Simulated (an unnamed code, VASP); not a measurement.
# Two plane-wave programs on Ir

```xyz
2
Lattice="2.7471 0.0000 0.0000 -1.3735 2.3790 0.0000 0.0000 0.0000 4.4499" Properties=species:S:1:pos:R:3 pbc="T T T"
Ir    0.0000    1.5860    1.1125
Ir    1.3735    0.7930    3.3375
```

Change from the starting cell: the structure that the rattled cell fell into.

Alike in both runs: task single point; functional PBE; k mesh 6 × 6 × 4; occupations gaussian, width 0.1 eV; collinear spin.

```csv
,VASP,unnamed code
version,VASP 6.6.1,unnamed code
potentials or method,"VASP PAW PBE potentials, release 64 (Ir)","scalar-relativistic, plane waves, PAW"
plane-wave cutoff (eV),520,420
valence electrons in the cell,18,34
```

```tsv
	VASP	unnamed code	unnamed code less VASP
gap on the k mesh at the Fermi level (eV)	none	none	-
pressure (GPa)	1.0	0.5	-0.51
traceless stress, the component that is largest in VASP (GPa)	-3.84	-3.87	-0.034
net moment per atom (μB)	0.00	0.00	0.000
```

A gap of «none» marks a metal or a gap that the smearing closes. VASP's potentials hold 18 valence electrons a cell and the unnamed code's 34, so a difference there can come from the potentials and not from the codes. The unnamed code's warnings: seeded moment not kept.

The k mesh is coarse, so the values compare programs but aren't converged. Spin-orbit coupling is off throughout.

Cost of the runs:

- unnamed code: 6 s of wall time on 1 thread of an Intel Xeon at 2.5 GHz (Skylake/Cascade Lake), started by `dft run input.yaml --threads 1 --pin off --max-ram 2560MiB --backend cpu --events-out ev --progress --plain --runs-dir out`.

Each run was timed once on a shared host, so it is rough. A run may also have computed things that aren't shown. The unnamed code was a development build.
